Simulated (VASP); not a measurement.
Here is a VASP 6.6.1 calculation.

The input INCAR:

```
PREC = Accurate ; ENCUT = 500
EDIFF = 1E-6 ; ISMEAR = 0
SIGMA = 0.01 ; LREAL = False
LASPH = True ; NELM = 120
ALGO = Normal ; ISIF = 2
LWAVE = False ; LCHARG = False
GGA = PE ; NBANDS = 17
GGA_COMPAT = False
```

File KPOINTS:

```
regular mesh
0
Gamma
  6 6 6
```

Contents of POSCAR:

```
SnTe
1.0
    0.0000000000      3.1005236518      3.1005236518
    3.1005236518      0.0000000000      3.1005236518
    3.1005236518      3.1005236518      0.0000000000
Sn Te
1 1
Direct
    0.0000000000      0.0000000000      0.0000000000
    0.5000000000      0.5000000000      0.5000000000
```

Potentials or basis: VASP PAW PBE potentials, release 64 (Sn_d, Te).

Launch:

```bash
$ cat potpaw_PBE.64/Sn_d/POTCAR potpaw_PBE.64/Te/POTCAR > POTCAR
$ mpirun -np 1 vasp_std > vasp.out
```

Estimate the band gap on the k mesh.

0.25 eV.

What does it give for the pressure?

5.0 GPa.

Caveat: the cell stands under pressure; semilocal functionals underestimate gaps, and a narrow one can read as zero; spin-orbit coupling is left out, which moves the levels of the heavy elements. A k mesh can miss the band edges.

Cost: the PBE single point behind this (2 atoms in its input) took 22 s on one MPI rank of AMD EPYC (Zen 3). The host was shared with other jobs, which can slow a run.
